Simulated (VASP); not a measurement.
Al6N, 7 atoms in the cell. The structure is tetragonal, space group I4/mmm (No. 139). The conventional cell has a = 6.028 Å, b = 6.028 Å, c = 9.174 Å, α = 90.00°, β = 90.00°, γ = 90.00°. Al (site symmetry -4m2) has 4 Al at 2.61 Å within 3.4 Å. Within 3.3 Å of Al (site symmetry m2m) lie 5 Al at 2.48 to 2.61 Å and 2 N at 3.26 Å. N (site symmetry 4/mmm) has 16 Al at 3.26 to 3.79 Å within 4.3 Å. The cell was generated, and may not be a known phase.

* Program: VASP 6.6.1
* Task: single point
* Functional: PBE
* Potentials or basis: VASP PAW PBE potentials, release 64 (Al, N)
* Cutoff: 600 eV
* k mesh: 4 × 4 × 4
* Occupations: gaussian, width 0.2 eV
* Spin: no spin polarisation
* Dipole correction: no
* Further INCAR settings: ALGO = Normal; EDIFF = 1e-06; NBANDS = 20

Potentials or basis: VASP PAW PBE potentials, release 64 (Al, N).

The run is started by

```sh
$ cat potpaw_PBE.64/Al/POTCAR potpaw_PBE.64/N/POTCAR > POTCAR
$ mpirun -np 1 vasp_std > vasp.out
```

Hardware: 1 thread of Intel Xeon 8481C (shared host).

Question: Estimate the wall time of this run.

Answer: It took 57 s on 1 thread of Intel Xeon 8481C, on a shared host, peak memory 0.34 GiB. Counts: scf iterations 15, k points 13.
